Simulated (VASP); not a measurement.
Write the native input for VASP 6.6.1 that does the following.

```
Task                   : single point
Functional             : PBE
Potentials or basis    : VASP PAW PBE potentials, release 64 (Mg, C)
Cutoff                 : 600 eV
k mesh                 : 8 × 8 × 8
Occupations            : gaussian, width 0.02 eV
Spin                   : no spin polarisation
Dipole correction      : no
Further INCAR settings : ALGO = Normal; EDIFF = 1e-06; NBANDS = 11
```

The structure of Mg2C lies in POSCAR:

```
Mg2C
1.0
    0.0000000000      2.7300846969      2.7300846969
    2.7300846969      0.0000000000      2.7300846969
    2.7300846969      2.7300846969      0.0000000000
Mg C
2 1
Direct
    0.2500000000      0.2500000000      0.2500000000
    0.7500000000      0.7500000000      0.7500000000
    0.0000000000      0.0000000000      0.0000000000
```

The cell was built from a structure type or drawn by symmetry, and may not be a known phase.

The input as run:

INCAR

```
SYSTEM = Mg2C
PREC = Accurate
ENCUT = 600
EDIFF = 1E-6
ISMEAR = 0
SIGMA = 0.02
LREAL = .False.
LASPH = .True.
NELM = 120
ALGO = Normal
ISIF = 2
LWAVE = .False.
LCHARG = .False.
GGA = PE
NBANDS = 11
GGA_COMPAT = .False.
```

KPOINTS

```
regular mesh
0
Gamma
  8 8 8
  0 0 0
```

Potentials or basis: VASP PAW PBE potentials, release 64 (Mg, C).

Launch:

```console
$ cat potpaw_PBE.64/Mg/POTCAR potpaw_PBE.64/C/POTCAR > POTCAR
$ mpirun -np 1 vasp_std > vasp.out
```

It gave:

- Pressure: -0.3 GPa
- Band gap on the k mesh: 0.73 eV (least direct gap 1.36 eV)

Wall time 24 s on 1 thread of Intel Xeon 8259CL, on a shared host, peak memory 0.18 GiB.
